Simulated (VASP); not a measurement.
# LiS4 (P6/mmm) in VASP: single point with PBE

Aim: the single point of LiS4 with PBE.

Everything below comes from runs of VASP 6.6.1. Logs are shortened: lines on timing, memory, paths and dates and some standing lists are left out, and cuts for length are marked.

### Step 1. The cell of the first run

Symmetry: P6/mmm, No. 191, hexagonal system. Conventional cell: a = 4.174 Å, b = 4.174 Å, c = 7.367 Å, α = 90.00°, β = 90.00°, γ = 120.00°. Within 4.8 Å of Li (site symmetry 6/mmm) lie 14 S at 3.68 to 4.23 Å and 6 Li at 4.17 Å. Within 2.8 Å of S (site symmetry mmm) lie 6 S at 2.09 Å. S (site symmetry 6/mmm) has 6 S at 2.09 Å within 2.8 Å.

The cell was generated, and may not be a known phase.

### Step 2. Single point, PBE

The input, INCAR:

```
  PREC = Accurate
  ENCUT = 520
  EDIFF = 1E-6
  ISMEAR = 0
  SIGMA = 0.1
  LREAL = F
  LASPH = T
  NELM = 80
  ALGO = Normal
  ISIF = 2
  LWAVE = F
  LCHARG = F
  GGA = PE
  NBANDS = 22
```

The input, KPOINTS:

```
Automatic mesh
0
Gamma
  6 6 4
```

The input, POSCAR:

```
LiS4
1.0
    4.1741565900      0.0000000000      0.0000000000
   -2.0870783000      3.6149256500      0.0000000000
    0.0000000000      0.0000000000      7.3670153400
Li S
1 4
Direct
    0.0000000000      0.0000000000      0.0000000000
    0.5000000000      0.0000000000      0.5000000000
    0.0000000000      0.5000000000      0.5000000000
    0.5000000000      0.5000000000      0.5000000000
    0.0000000000      0.0000000000      0.5000000000
```

Potentials or basis: VASP PAW PBE potentials, release 64 (Li_sv, S).

Run with:

```console
> cat potpaw_PBE.64/Li_sv/POTCAR potpaw_PBE.64/S/POTCAR > POTCAR
> mpirun -np 1 vasp_std > vasp.out
```

OUTCAR:

```text
PREC = Accurate
   ENCUT = 520
   EDIFF = 1E-6
   ISMEAR = 0
   LREAL = F
   LASPH = T
   NELM = 80
   ISIF = 2
   GGA = PE

 ion  position               nearest neighbor table
   1  0.000  0.000  0.000-
   2  0.500  0.000  0.500-   5 2.09   5 2.09   3 2.09   3 2.09   4 2.09   4 2.09
   3  0.000  0.500  0.500-   4 2.09   4 2.09   2 2.09   2 2.09   5 2.09   5 2.09
   4  0.500  0.500  0.500-   3 2.09   3 2.09   5 2.09   5 2.09   2 2.09   2 2.09
   5  0.000  0.000  0.500-   2 2.09   2 2.09   4 2.09   4 2.09   3 2.09   3 2.09

  LATTYP: Found a hexagonal cell.
 ALAT       =     4.1741565900
 C/A-ratio  =     1.7649111099

  Lattice vectors:

 A1 = (   4.1741565900,   0.0000000000,   0.0000000000)
 A2 = (  -2.0870783000,   3.6149256500,   0.0000000000)
 A3 = (   0.0000000000,   0.0000000000,   7.3670153400)

Analysis of symmetry for initial positions (statically):
=====================================================================
 Subroutine PRICEL returns:
 Original cell was already a primitive cell.

 Routine SETGRP: Setting up the symmetry group for a
 hexagonal supercell.

 Subroutine GETGRP returns: Found 24 space group operations
 (whereof 24 operations were pure point group operations)
 out of a pool of 24 trial point group operations.

The static configuration has the point symmetry D_6h.

Analysis of symmetry for dynamics (positions and initial velocities):
=====================================================================
 Subroutine PRICEL returns:
 Original cell was already a primitive cell.

 Routine SETGRP: Setting up the symmetry group for a
 hexagonal supercell.

 Subroutine GETGRP returns: Found 24 space group operations
 (whereof 24 operations were pure point group operations)
 out of a pool of 24 trial point group operations.

The dynamic configuration has the point symmetry D_6h.

 Subroutine INISYM returns: Found 24 space group operations
 (whereof 24 operations are pure point group operations),
 and found     1 'primitive' translations

----------------------------------------------------------------------------------------

                                     Primitive cell

  volume of cell :     111.1629

  direct lattice vectors                    reciprocal lattice vectors
     4.174156590  0.000000000  0.000000000     0.239569355  0.138315432  0.000000000
    -2.087078300  3.614925650  0.000000000     0.000000000  0.276630862  0.000000000
     0.000000000  0.000000000  7.367015340     0.000000000  0.000000000  0.135740182

  length of vectors
     4.174156590  4.174156596  7.367015340     0.276630863  0.276630862  0.135740182

  position of ions in fractional coordinates (direct lattice)
     0.000000000  0.000000000  0.000000000
     0.500000000  0.000000000  0.500000000
     0.000000000  0.500000000  0.500000000
     0.500000000  0.500000000  0.500000000
     0.000000000  0.000000000  0.500000000

  ion indices of the primitive-cell ions
   primitive index   ion index
                 1           1
                 2           2
                 3           3
                 4           4
                 5           5

----------------------------------------------------------------------------------------

 KPOINTS: Automatic mesh

Automatic generation of k-mesh.
 Grid dimensions read from file:
 generate k-points for:    6    6    4

 Generating k-lattice:

  Cartesian coordinates                     Fractional coordinates (reciprocal lattice)
     0.039928226  0.023052572  0.000000000     0.166666667  0.000000000  0.000000000
     0.000000000  0.046105144  0.000000000     0.000000000  0.166666667  0.000000000
     0.000000000  0.000000000  0.033935045     0.000000000  0.000000000  0.250000000

  Length of vectors
     0.046105144  0.046105144  0.033935045

  Shift w.r.t. Gamma in fractional coordinates (k-lattice)
     0.000000000  0.000000000  0.000000000

 Subroutine IBZKPT returns following result:
 ===========================================

 Found     21 irreducible k-points:

 Following reciprocal coordinates:
            Coordinates               Weight
  0.000000  0.000000  0.000000      1.000000
  0.166667  0.000000  0.000000      6.000000
  0.333333  0.000000  0.000000      6.000000
  0.500000  0.000000  0.000000      3.000000
  0.166667  0.166667  0.000000      6.000000
  0.333333  0.166667  0.000000     12.000000
[... 13 lines left out ...]
  0.333333  0.166667  0.500000     12.000000
  0.333333  0.333333  0.500000      2.000000
   k-points           NKPTS =     21   k-points in BZ     NKDIM =     21   number of bands    NBANDS=     22
   number of dos      NEDOS =    301   number of ions     NIONS =      5
   total plane-waves  NPLWV =  57344
   dimension x,y,z NGX =    32 NGY =   32 NGZ =   56
   dimension x,y,z NGXF=    64 NGYF=   64 NGZF=  112
   ions per type =               1   4
   NGX,Y,Z   is equivalent  to a cutoff of  12.74, 12.74, 12.64 a.u.
   NGXF,Y,Z  is equivalent  to a cutoff of  25.49, 25.49, 25.27 a.u.
 SYSTEM =  unknown system
   PREC   = accura    normal or accurate (medium, high low for compatibility)
   ISTART =      0    job   : 0-new  1-cont  2-samecut
   ICHARG =      2    charge: 1-file 2-atom 10-const
   ISPIN  =      1    spin polarized calculation?
   LNONCOLLINEAR =      F non collinear calculations
   LSORBIT =      F    spin-orbit coupling
   LASPH  =      T    aspherical Exc in radial PAW
   ENCUT  =  520.0 eV  38.22 Ry    6.18 a.u.   7.76  7.76 13.70*2*pi/ulx,y,z
   NELM   =     80;   NELMIN=  2; NELMDL= -5     # of ELM steps
   EDIFF  = 0.1E-05   stopping-criterion for ELM
   LREAL  =      F    real-space projection
   EDIFFG = 0.1E-04   stopping-criterion for IOM
   NSW    =      0    number of steps for IOM
   IBRION =     -1    ionic relax: 0-MD 1-quasi-New 2-CG
   NFREE  =      0    steps in history (QN), initial steepest desc. (CG)
   ISIF   =      2    stress and relaxation
   ISYM   =      2    0-nonsym 1-usesym 2-fastsym
   POTIM  = 0.5000    time-step for ionic-motion
   TEBEG  =    0.0;   TEEND  =   0.0 temperature during run
   PSTRESS=    0.0 pullay stress
   NELECT =      27.0000    total number of electrons
   NUPDOWN=      -1.0000    fix difference up-down
   EMIN   =  10.00;   EMAX   =-10.00  energy-range for DOS
   EFERMI =   0.00;   METHOD = LEGACY
   ISMEAR =     0;   SIGMA  =   0.10  broadening in eV -4-tet -1-fermi 0-gaus
   EFERMI_NEDOS =   21; number of points for ismear=-14 and -15
   IALGO  =     38    algorithm
   IMIX   =      4    mixing-type and parameters
     AMIX     =   0.40;   BMIX     =  1.00
     AMIX_MAG =   1.60;   BMIX_MAG =  1.00
  volume/ion in A,a.u.               =      22.23       150.03
  Fermi-wavevector in a.u.,A,eV,Ry     =   1.021432  1.930227 14.195280  1.043324
  Thomas-Fermi vector in A             =   2.155056
   LORBIT       =      0    0 simple, 1 ext, 2 COOP (PROOUT), +10 PAW based schemes
   GGA     = PE    functional components
   LHFCALC =     F    Hartree Fock is set to
   AEXX    =    0.0000 exact exchange contribution
   IVDW    =     0    specifies the selected vdW correction
   LEPSILON=     F    determine dielectric tensor
   LRPA    =     F    only Hartree local field effects (RPA)
 non-spin polarized calculation
 Gauss-broadening in eV      SIGMA  =   0.10
  energy-cutoff  :      520.00
  volume of cell :      111.16
 maximum number of plane-waves:      3045
 NGX is ok and might be reduce to    32
   NGX = 15   NGY = 15   NGZ = 27

 number of electron      26.9999994 magnetization

 Free energy of the ion-electron system (eV)
  ---------------------------------------------------
  ext. energy  EPLUGINS =         0.00000000
  ---------------------------------------------------
  free energy    TOTEN  =        -6.51280062 eV

  energy without entropy =       -6.49673447  energy(sigma->0) =       -6.50476754

 E-fermi :   4.3563     XC(G=0):  -7.8581

 val. band max:        4.1946216779   @ k =   0.3333   0.0000   0.2500
 cond. band min:       4.3795965897   @ k =   0.1667   0.1667   0.5000
 fundamental gap:      0.1849749119
 Fermi energy:         4.3562609432

 k-point     1 :       0.0000    0.0000    0.0000
  band No.  band energies     occupation
      1     -44.1583      2.00000
      2     -18.5229      2.00000
      3      -8.5359      2.00000
      4      -8.5359      2.00000
      5      -8.5127      2.00000
      6      -7.6389      2.00000
[... 14 lines left out ...]
     21       9.4610      0.00000
     22      11.1218      0.00000

 k-point     2 :       0.1667    0.0000    0.0000
  band No.  band energies     occupation
      1     -44.1582      2.00000
      2     -18.2254      2.00000
      3     -11.2359      2.00000
      4      -9.5532      2.00000
      5      -9.5506      2.00000
      6      -6.0519      2.00000
[... 14 lines left out ...]
     21       9.7392      0.00000
     22      10.0213      0.00000

 k-point     3 :       0.3333    0.0000    0.0000
  band No.  band energies     occupation
      1     -44.1582      2.00000
      2     -17.3359      2.00000
      3     -13.8212      2.00000
      4     -10.3812      2.00000
      5     -10.3805      2.00000
      6      -3.8190      2.00000
[... 14 lines left out ...]
     21      10.4369      0.00000
     22      10.7554      0.00000
[... 401 lines left out ...]
 k-point    20 :       0.3333    0.1667    0.5000
  band No.  band energies     occupation
      1     -44.1581      2.00000
      2     -16.4507      2.00000
      3     -14.6933      2.00000
      4     -12.9531      2.00000
      5      -7.8672      2.00000
      6      -4.4316      2.00000
[... 14 lines left out ...]
     21       9.2625      0.00000
     22       9.8961      0.00000

 k-point    21 :       0.3333    0.3333    0.5000
  band No.  band energies     occupation
      1     -44.1581      2.00000
      2     -15.0027      2.00000
      3     -14.9760      2.00000
      4     -14.9760      2.00000
      5      -5.1697      2.00000
      6      -5.1697      2.00000
[... 14 lines left out ...]
     21       8.0027      0.00000
     22       9.3559      0.00000

------------------------ aborting loop because EDIFF is reached ----------------------------------------

  FORCE on cell =-STRESS in cart. coord.  units (eV):
  Direction    XX          YY          ZZ          XY          YZ          ZX
  --------------------------------------------------------------------------------------
  -------------------------------------------------------------------------------------
  Total       45.3162253     45.3162253     -1.4356973     -0.0000001      0.0000000      0.0000000
  in kB      653.1375135    653.1375148    -20.6925389     -0.0000009      0.0000000      0.0000000
  external PRESSURE =     428.5274964 kB  Pullay stress =       0.0000000 kB

 VOLUME and BASIS-vectors are now :
 -----------------------------------------------------------------------------
  energy-cutoff  :      520.00
  volume of cell :      111.16
      direct lattice vectors                 reciprocal lattice vectors
     4.174156590  0.000000000  0.000000000     0.239569355  0.138315432  0.000000000
    -2.087078300  3.614925650  0.000000000     0.000000000  0.276630862  0.000000000
     0.000000000  0.000000000  7.367015340     0.000000000  0.000000000  0.135740182

 POSITION                                       TOTAL-FORCE (eV/Angst)
 -----------------------------------------------------------------------------------
      0.00000      0.00000      0.00000        -0.000000      0.000000      0.000000
      2.08708      0.00000      3.68351         0.000000      0.000000      0.000000
     -1.04354      1.80746      3.68351        -0.000000      0.000000      0.000000
      1.04354      1.80746      3.68351        -0.000000      0.000000      0.000000
      0.00000      0.00000      3.68351        -0.000000      0.000000      0.000000
 -----------------------------------------------------------------------------------
    total drift:                                0.000000      0.000000     -0.000000

  FREE ENERGIE OF THE ION-ELECTRON SYSTEM (eV)
  ---------------------------------------------------
  free  energy   TOTEN  =        -6.5128006165 eV

  energy  without entropy=       -6.4967344670  energy(sigma->0) =       -6.50476754
```

Run time: 32 s. Hardware: 1 thread of Intel Xeon Platinum 8488C (Sapphire Rapids), shared host; peak memory 0.23 GiB.

Results:

* Free energy: -6.5128 eV
* Band gap on the k mesh: zero (an odd number of electrons rules out a gap without spin polarisation)

Levels at points of the mesh, in eV from the Fermi level:
```tsv
k point	band 11	band 12	band 13	band 14	band 15	band 16
(0.00, 0.00, 0.00)	-0.97	-0.88	-0.88	2.66	3.51	3.51
(0.50, 0.00, 0.00)	-4.53	-1.98	-1.94	-0.31	-0.31	0.85
(0.00, 0.00, 0.50)	-0.88	-0.88	-0.76	0.30	3.45	3.45
(0.50, 0.00, 0.50)	-4.53	-1.98	-1.95	-0.29	-0.27	1.23
```

Caveat: the cutoff is under 1.25 times the usual one of these potentials, so pressure, stress and relaxed cells hold a basis-set (Pulay) error; an odd number of electrons without spin polarisation forces a metal; a magnetic or distorted state may lie lower.

The gap in the log of VASP goes by the Fermi energy; the results here count the filled bands.